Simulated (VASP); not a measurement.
Runs of VASP 6.6.1 on AcP. The structure is that of space group P6_3/mmc (No. 194), or close to it. The cells are those of the table. 

```tsv
task	cell	k mesh	cutoff (eV)	gap on the mesh (eV)	pressure (GPa)
single point	a = 4.274, b = 4.274, c = 7.463 Å, angles 90.0, 90.0, 120.0°, 4 atoms	8 × 8 × 4	520	none	0.1
relaxation of shape and atoms at fixed volume	relaxed from a = 4.785, b = 4.785, c = 6.669 Å, angles 90.0, 90.0, 120.0°, 4 atoms	4 × 4 × 4	600	none	-6.2
single point	a = 4.460, b = 4.460, c = 7.679 Å, angles 90.0, 90.0, 120.0°, 4 atoms	4 × 4 × 4	520	none	-6.2
single point	a = 4.785, b = 4.785, c = 6.669 Å, angles 90.0, 90.0, 120.0°, 4 atoms	4 × 4 × 4	520	(a)	-7.1
```

Alike in all rows: level PBEsol; potentials or basis VASP PAW PBE potentials, release 64 (Ac, P); no spin polarisation; smearing gaussian 0.05 eV.

Task: Estimate the missing entries.

Result: (a) 0.25.

Caveats: some runs use coarse meshes; the PAW data sets were made with another functional, which shifts forces and pressure a little; spin-orbit coupling is left out, which moves the levels of the heavy elements; a cell axis changed by over 15 % at a fixed basis, so the end point is rough (at least some runs); the stress differs along the axes, from -10 to -2 GPa (at least some runs).

A k mesh can miss the band edges, and the runs leave out spin-orbit coupling on Ac.

A gap of «none» marks levels without a gap at the run's occupations.

Wall times with 4 atoms in the input: PBEsol single point (3 runs), 42 to 76 s each; PBEsol cell relaxation, 3.6 min. They ran on one MPI rank of Intel Xeon Platinum 8259CL (Skylake/Cascade Lake). Launch command: `mpirun -np 1 vasp_std > vasp.out`. This isn't a like-for-like benchmark. The hosts were shared with other jobs, which can slow a run.
